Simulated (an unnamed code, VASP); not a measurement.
# One calculation of RuBrCl3, two programs

```
Ru Br Cl
1.0
     5.20269    0.00000    0.00000
     0.00000    5.20269    0.00000
     0.00000    0.00000    5.20269
Ru Br Cl
1 1 3
Cartesian
  2.6013 2.6013 2.6013
  0.0000 0.0000 0.0000
  0.0000 2.6013 2.6013
  2.6013 0.0000 2.6013
  2.6013 2.6013 0.0000
```

Change from the starting cell: species swapped into the Yb3SnO type (Pm-3m, No. 221).

Alike in both runs: task relaxation of cell and atoms; functional PBE; k mesh 4 × 4 × 4; occupations gaussian, width 0.1 eV; collinear spin.

```csv
,VASP,unnamed code
version,VASP 6.6.1,unnamed code
potentials or method,"VASP PAW PBE potentials, release 64 (Ru_pv, Br, Cl), cutoff 600 eV","scalar-relativistic, plane waves, PAW"
valence electrons in the cell,42,44
```

VASP gave:

- gap on the k mesh at the Fermi level, each at its own relaxed structure (eV): none
- net moment per atom (μB): 0.22
- size of the moment on the site where the two differ most (μB): 1.13
- relaxed volume (Å³/atom): 21.85
- relaxed length of the cell vector where the two differ most in proportion (Å): 4.780

Question: What did the unnamed code give for the same quantities?

Answer: gap on the k mesh at the Fermi level, each at its own relaxed structure (eV): none; net moment per atom (μB): 0.22; size of the moment on the site where the two differ most (μB): 0.99; relaxed volume (Å³/atom): 21.88; relaxed length of the cell vector where the two differ most in proportion (Å): 4.783.

Site moments also hang on the region over which each program counts them. A gap of «none» marks a metal or a gap that the smearing closes. VASP's potentials hold 42 valence electrons a cell and the unnamed code's 44, so a difference there can come from the potentials and not from the codes.

Noted on VASP's run: the volume moved by over 15 %.

Cost of the runs:

|  | VASP | unnamed code |
| --- | --- | --- |
| wall time | not given | 53 s |
| run on | 1 core | 1 thread |
| processor | Intel Xeon 8259CL | Intel Xeon at 2.7 GHz |
| launch command | `mpirun -np 1 vasp_std > vasp.out` | `dft run input.yaml --threads 1 --pin off --max-ram 2560MiB --backend cpu --events-out ev --progress --plain --runs-dir out` |

Each run was timed once on a host shared with other jobs, which can slow it. The unnamed code's time covers its whole relaxation, of 6 steps. The unnamed code was a development build.
